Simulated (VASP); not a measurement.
# Li (Im-3m) in VASP: notebook

The runs below take Li through single point, with PBE+D4, PBE+D3(BJ).

Program: VASP 6.6.1. These are calculated values, not measurements. Logs are shortened: lines on timing, memory, paths and dates and some standing lists are left out, and cuts for length are marked.

## 1. The cell of the first run

It takes space group Im-3m (No. 229, cubic). The conventional cell has a = 3.325 Å, b = 3.325 Å, c = 3.325 Å, α = 90.00°, β = 90.00°, γ = 90.00°. Within 3.8 Å of Li (site symmetry m-3m) lie 14 Li at 2.88 to 3.33 Å.

## 2. Single point, PBE+D4

File INCAR:

```
SYSTEM = Li
PREC = Accurate
ENCUT = 750
EDIFF = 1E-6
ISMEAR = 0
SIGMA = 0.1
LREAL = .False.
LASPH = .True.
NELM = 120
ALGO = Normal
ISIF = 2
LWAVE = .False.
LCHARG = .False.
GGA = PE
IVDW = 13
NBANDS = 8
GGA_COMPAT = .False.
```

File KPOINTS:

```
regular mesh
0
Gamma
  16 16 16
  0 0 0
```

File POSCAR:

```
Li
1.0
   -1.6627443021      1.6627443021      1.6627443021
    1.6627443021     -1.6627443021      1.6627443021
    1.6627443021      1.6627443021     -1.6627443021
Li
1
Direct
    0.0000000000      0.0000000000      0.0000000000
```

Potentials or basis: VASP PAW PBE potentials, release 64 (Li_sv).

Command:

```
$ cat potpaw_PBE.64/Li_sv/POTCAR > POTCAR
$ mpirun -np 1 vasp_std > vasp.out
```

OUTCAR:

```text
SYSTEM = Li
   PREC = Accurate
   ENCUT = 750
   EDIFF = 1E-6
   ISMEAR = 0
   LREAL = .False.
   LASPH = .True.
   NELM = 120
   ISIF = 2
   GGA = PE
   IVDW = 13

 ion  position               nearest neighbor table
   1  0.000  0.000  0.000-

  LATTYP: Found a body centered cubic cell.
 ALAT       =     3.3254886042

  Lattice vectors:

 A1 = (  -1.6627443021,   1.6627443021,   1.6627443021)
 A2 = (   1.6627443021,  -1.6627443021,   1.6627443021)
 A3 = (   1.6627443021,   1.6627443021,  -1.6627443021)

Analysis of symmetry for initial positions (statically):
=====================================================================
 Subroutine PRICEL returns:
 Original cell was already a primitive cell.

 Routine SETGRP: Setting up the symmetry group for a
 body centered cubic supercell.

 Subroutine GETGRP returns: Found 48 space group operations
 (whereof 48 operations were pure point group operations)
 out of a pool of 48 trial point group operations.

The static configuration has the point symmetry O_h .

Analysis of symmetry for dynamics (positions and initial velocities):
=====================================================================
 Subroutine PRICEL returns:
 Original cell was already a primitive cell.

 Routine SETGRP: Setting up the symmetry group for a
 body centered cubic supercell.

 Subroutine GETGRP returns: Found 48 space group operations
 (whereof 48 operations were pure point group operations)
 out of a pool of 48 trial point group operations.

The dynamic configuration has the point symmetry O_h .

 Subroutine INISYM returns: Found 48 space group operations
 (whereof 48 operations are pure point group operations),
 and found     1 'primitive' translations

----------------------------------------------------------------------------------------

                                     Primitive cell

  volume of cell :      18.3881

  direct lattice vectors                    reciprocal lattice vectors
    -1.662744302  1.662744302  1.662744302     0.000000000  0.300707691  0.300707691
     1.662744302 -1.662744302  1.662744302     0.300707691  0.000000000  0.300707691
     1.662744302  1.662744302 -1.662744302     0.300707691  0.300707691  0.000000000

  length of vectors
     2.879957611  2.879957611  2.879957611     0.425264895  0.425264895  0.425264895

  position of ions in fractional coordinates (direct lattice)
     0.000000000  0.000000000  0.000000000

  ion indices of the primitive-cell ions
   primitive index   ion index
                 1           1

----------------------------------------------------------------------------------------

 KPOINTS: regular mesh

Automatic generation of k-mesh.
 Grid dimensions read from file:
 generate k-points for:   16   16   16

 Generating k-lattice:

  Cartesian coordinates                     Fractional coordinates (reciprocal lattice)
     0.000000000  0.018794231  0.018794231     0.062500000  0.000000000  0.000000000
     0.018794231  0.000000000  0.018794231     0.000000000  0.062500000  0.000000000
     0.018794231  0.018794231  0.000000000     0.000000000  0.000000000  0.062500000

  Length of vectors
     0.026579056  0.026579056  0.026579056

  Shift w.r.t. Gamma in fractional coordinates (k-lattice)
     0.000000000  0.000000000  0.000000000

 Subroutine IBZKPT returns following result:
 ===========================================

 Found    145 irreducible k-points:

 Following reciprocal coordinates:
            Coordinates               Weight
  0.000000  0.000000  0.000000      1.000000
  0.062500  0.000000  0.000000     12.000000
  0.125000  0.000000  0.000000     12.000000
  0.187500  0.000000  0.000000     12.000000
  0.250000  0.000000  0.000000     12.000000
  0.312500  0.000000  0.000000     12.000000
[... 16 lines left out ...]
  0.187500  0.187500  0.000000     24.000000
  0.250000  0.187500  0.000000     48.000000
 [... further k-points ...]
   k-points           NKPTS =    145   k-points in BZ     NKDIM =    145   number of bands    NBANDS=      8
   number of dos      NEDOS =    301   number of ions     NIONS =      1
   total plane-waves  NPLWV =  21952
   dimension x,y,z NGX =    28 NGY =   28 NGZ =   28
   dimension x,y,z NGXF=    56 NGYF=   56 NGZF=   56
   ions per type =               1
   NGX,Y,Z   is equivalent  to a cutoff of  16.16, 16.16, 16.16 a.u.
   NGXF,Y,Z  is equivalent  to a cutoff of  32.33, 32.33, 32.33 a.u.
 SYSTEM =  Li
   PREC   = accura    normal or accurate (medium, high low for compatibility)
   ISTART =      0    job   : 0-new  1-cont  2-samecut
   ICHARG =      2    charge: 1-file 2-atom 10-const
   ISPIN  =      1    spin polarized calculation?
   LNONCOLLINEAR =      F non collinear calculations
   LSORBIT =      F    spin-orbit coupling
   LASPH  =      T    aspherical Exc in radial PAW
   ENCUT  =  750.0 eV  55.12 Ry    7.42 a.u.   6.43  6.43  6.43*2*pi/ulx,y,z
   NELM   =    120;   NELMIN=  2; NELMDL= -5     # of ELM steps
   EDIFF  = 0.1E-05   stopping-criterion for ELM
   LREAL  =      F    real-space projection
   EDIFFG = 0.1E-04   stopping-criterion for IOM
   NSW    =      0    number of steps for IOM
   IBRION =     -1    ionic relax: 0-MD 1-quasi-New 2-CG
   NFREE  =      0    steps in history (QN), initial steepest desc. (CG)
   ISIF   =      2    stress and relaxation
   ISYM   =      2    0-nonsym 1-usesym 2-fastsym
   POTIM  = 0.5000    time-step for ionic-motion
   TEBEG  =    0.0;   TEEND  =   0.0 temperature during run
   PSTRESS=    0.0 pullay stress
   NELECT =       3.0000    total number of electrons
   NUPDOWN=      -1.0000    fix difference up-down
   EMIN   =  10.00;   EMAX   =-10.00  energy-range for DOS
   EFERMI =   0.00;   METHOD = LEGACY
   ISMEAR =     0;   SIGMA  =   0.10  broadening in eV -4-tet -1-fermi 0-gaus
   EFERMI_NEDOS =   21; number of points for ismear=-14 and -15
   IALGO  =     38    algorithm
   IMIX   =      4    mixing-type and parameters
     AMIX     =   0.40;   BMIX     =  1.00
     AMIX_MAG =   1.60;   BMIX_MAG =  1.00
  volume/ion in A,a.u.               =      18.39       124.09
  Fermi-wavevector in a.u.,A,eV,Ry     =   0.894547  1.690449 10.887575  0.800214
  Thomas-Fermi vector in A             =   2.016766
   LORBIT       =      0    0 simple, 1 ext, 2 COOP (PROOUT), +10 PAW based schemes
   GGA     = PE    functional components
   LHFCALC =     F    Hartree Fock is set to
   AEXX    =    0.0000 exact exchange contribution
   IVDW    =    13    specifies the selected vdW correction
   LEPSILON=     F    determine dielectric tensor
   LRPA    =     F    only Hartree local field effects (RPA)
 non-spin polarized calculation
 Gauss-broadening in eV      SIGMA  =   0.10
  energy-cutoff  :      750.00
  volume of cell :       18.39
 maximum number of plane-waves:       893
 NGX is ok and might be reduce to    28

 number of electron       2.9999997 magnetization

 Free energy of the ion-electron system (eV)
  ---------------------------------------------------
  ext. energy  EPLUGINS =         0.00000000
  ---------------------------------------------------
  free energy    TOTEN  =        -1.89748293 eV

  energy without entropy =       -1.89459912  energy(sigma->0) =       -1.89604103

 E-fermi :   0.9005     XC(G=0):  -7.2861

 val. band max:        0.8832996091   @ k =   0.2500   0.2500   0.0000
 cond. band min:       0.9021528299   @ k =   0.3750   0.0625   0.0625
 fundamental gap:      0.0188532208
 Fermi energy:         0.9004711120

 k-point     1 :       0.0000    0.0000    0.0000
  band No.  band energies     occupation
      1     -45.4507      2.00000
      2      -2.7888      2.00000
      3      16.5669      0.00000
      4      16.5669      0.00000
      5      16.5669      0.00000
      6      21.5435      0.00000
      7      21.5435      0.00000
      8      21.5435      0.00000

 k-point     2 :       0.0625    0.0000    0.0000
  band No.  band energies     occupation
      1     -45.4496      2.00000
      2      -2.7123      2.00000
      3      16.0215      0.00000
      4      16.1546      0.00000
      5      16.4231      0.00000
      6      20.2896      0.00000
      7      20.4958      0.00000
      8      21.7654      0.00000

 k-point     3 :       0.1250    0.0000    0.0000
  band No.  band energies     occupation
      1     -45.4465      2.00000
      2      -2.4820      2.00000
      3      14.4327      0.00000
      4      15.2833      0.00000
      5      16.0162      0.00000
      6      19.1771      0.00000
      7      19.2277      0.00000
      8      21.3524      0.00000

 k-point     4 :       0.1875    0.0000    0.0000
  band No.  band energies     occupation
      1     -45.4419      2.00000
      2      -2.0983      2.00000
      3      12.3384      0.00000
      4      14.3584      0.00000
      5      15.4427      0.00000
      6      18.0299      0.00000
      7      18.8429      0.00000
      8      21.4196      0.00000

 k-point     5 :       0.2500    0.0000    0.0000
  band No.  band energies     occupation
      1     -45.4366      2.00000
      2      -1.5628      2.00000
      3      10.2110      0.00000
      4      13.5361      0.00000
      5      14.8364      0.00000
      6      17.0841      0.00000
      7      18.7787      0.00000
      8      21.8662      0.00000

 k-point     6 :       0.3125    0.0000    0.0000
  band No.  band energies     occupation
      1     -45.4311      2.00000
      2      -0.8823      2.00000
      3       8.2294      0.00000
      4      12.8717      0.00000
      5      14.2987      0.00000
      6      16.3462      0.00000
      7      18.8858      0.00000
      8      22.5964      0.00000

 k-point     7 :       0.3750    0.0000    0.0000
  band No.  band energies     occupation
      1     -45.4265      2.00000
      2      -0.0871      2.00000
      3       6.4819      0.00000
      4      12.3878      0.00000
      5      13.8873      0.00000
      6      15.8183      0.00000
      7      19.0729      0.00000
      8      23.5251      0.00000
[... 133 lines left out ...]
 k-point    20 :       0.3125    0.1250    0.0000
  band No.  band energies     occupation
      1     -45.4252      2.00000
      2       0.1663      2.00000
      3       6.5371      0.00000
      4      10.7607      0.00000
      5      12.8563      0.00000
      6      18.2962      0.00000
      7      19.5468      0.00000
      8      23.5190      0.00000

 k-point    21 :       0.3750    0.1250   -0.0000
  band No.  band energies     occupation
      1     -45.4224      2.00000
      2       0.9968      0.17302
      3       5.1394      0.00000
      4      10.4794      0.00000
      5      12.5941      0.00000
      6      18.0994      0.00000
      7      19.8610      0.00000
      8      24.2898      0.00000

 k-point    22 :       0.4375    0.1250    0.0000
  band No.  band energies     occupation
      1     -45.4214      2.00000
      2       1.4438      0.00000
      3       4.5019      0.00000
      4      10.3855      0.00000
      5      12.5058      0.00000
      6      18.0293      0.00000
      7      19.9979      0.00000
      8      24.9859      0.00000

 k-point    23 :       0.1875    0.1875    0.0000
  band No.  band energies     occupation
      1     -45.4299      2.00000
      2      -0.7117      2.00000
      3       8.8855      0.00000
      4      10.5267      0.00000
      5      13.2973      0.00000
      6      18.8936      0.00000
      7      19.6545      0.00000
      8      22.8690      0.00000

 k-point    24 :       0.2500    0.1875    0.0000
  band No.  band energies     occupation
      1     -45.4256      2.00000
      2       0.0496      2.00000
      3       7.2861      0.00000
      4       9.7392      0.00000
      5      12.8645      0.00000
      6      19.0801      0.00000
      7      20.0035      0.00000
      8      23.6491      0.00000

 [... further k-points ...]

------------------------ aborting loop because EDIFF is reached ----------------------------------------

  DFT-D4 for vdW energy calculation

  Edisp (eV):   -0.02141

  FORCE on cell =-STRESS in cart. coord.  units (eV):
  Direction    XX          YY          ZZ          XY          YZ          ZX
  --------------------------------------------------------------------------------------
  -------------------------------------------------------------------------------------
  Total       0.14500     0.14500     0.14500    -0.00000     0.00000     0.00000
  in kB      12.63372    12.63372    12.63372    -0.00000     0.00000     0.00000
  external pressure =       12.63 kB  Pullay stress =        0.00 kB

 VOLUME and BASIS-vectors are now :
 -----------------------------------------------------------------------------
  energy-cutoff  :      750.00
  volume of cell :       18.39
      direct lattice vectors                 reciprocal lattice vectors
    -1.662744302  1.662744302  1.662744302     0.000000000  0.300707691  0.300707691
     1.662744302 -1.662744302  1.662744302     0.300707691  0.000000000  0.300707691
     1.662744302  1.662744302 -1.662744302     0.300707691  0.300707691  0.000000000

 POSITION                                       TOTAL-FORCE (eV/Angst)
 -----------------------------------------------------------------------------------
      0.00000      0.00000      0.00000        -0.000000      0.000000     -0.000000
 -----------------------------------------------------------------------------------
    total drift:                               -0.000000     -0.000000     -0.000000

  FREE ENERGIE OF THE ION-ELECTRON SYSTEM (eV)
  ---------------------------------------------------
  free  energy   TOTEN  =        -1.9188889464 eV

  energy  without entropy=       -1.9160051318  energy(sigma->0) =       -1.91744704
```

Run time: 22 s. Hardware: 1 thread of Intel Xeon 8481C, shared host; peak memory 0.16 GiB.

Results:

```yaml
Free_energy: -1.9189 eV
Pressure: 1.3 GPa
Band_gap_on_the_k_mesh: zero (an odd number of electrons rules out a gap without spin polarisation)
Dispersion_energy_per_atom: -0.021 eV
```

## 3. Single point, PBE+D3(BJ)

This run uses another cell than the first one, of 21.61 Å³/atom.

File INCAR:

```
PREC     = Accurate       # precision mode
ENCUT    = 750            # plane-wave cutoff, eV
EDIFF    = 1E-6           # SCF threshold, eV
ISMEAR   = 0              # smearing method
SIGMA    = 0.1            # smearing width, eV
LREAL    = F              # projectors in reciprocal space
LASPH    = T              # aspherical terms in the spheres
NELM     = 120            # most SCF steps
ALGO     = Normal         # electronic algorithm
ISIF     = 2              # what is computed and relaxed
LWAVE    = F              # write WAVECAR
LCHARG   = F              # write CHGCAR
GGA      = PE             # functional
IVDW     = 12             # dispersion correction
NBANDS   = 8              # bands
GGA_COMPAT= F
```

File KPOINTS:

```
regular mesh
0
Gamma
  16 16 16
```

File POSCAR:

```
Li
1.0
   -1.7546500000      1.7546500000      1.7546500000
    1.7546500000     -1.7546500000      1.7546500000
    1.7546500000      1.7546500000     -1.7546500000
Li
1
Direct
    0.0000000000      0.0000000000      0.0000000000
```

Potentials or basis: VASP PAW PBE potentials, release 64 (Li_sv).

Command:

```
$ cat potpaw_PBE.64/Li_sv/POTCAR > POTCAR
$ mpirun -np 1 vasp_std > vasp.out
```

Run time: 24 s. Hardware: 1 thread of Intel Xeon 8481C, shared host; peak memory 0.17 GiB.

Results (log left out):

| Item | Value |
| --- | --- |
| Free energy | -2.0615 eV |
| Pressure | -2.1 GPa |
| Band gap on the k mesh | zero (an odd number of electrons rules out a gap without spin polarisation) |
| Dispersion energy per atom | -0.159 eV |

Levels at points of the mesh, in eV from the Fermi level:
| k point | band 1 | band 2 | band 3 | band 4 | band 5 |
| --- | --- | --- | --- | --- | --- |
| (0.00, 0.00, 0.00) | -46.62 | -3.47 | 13.96 | 13.96 | 13.96 |
| (0.50, 0.00, 0.00) | -46.61 | 0.27 | 3.05 | 9.92 | 11.35 |
| (0.50, 0.50, 0.50) | -46.60 | 5.31 | 5.31 | 5.31 | 7.51 |

The gap in the log of VASP goes by the Fermi energy; the results here count the filled bands.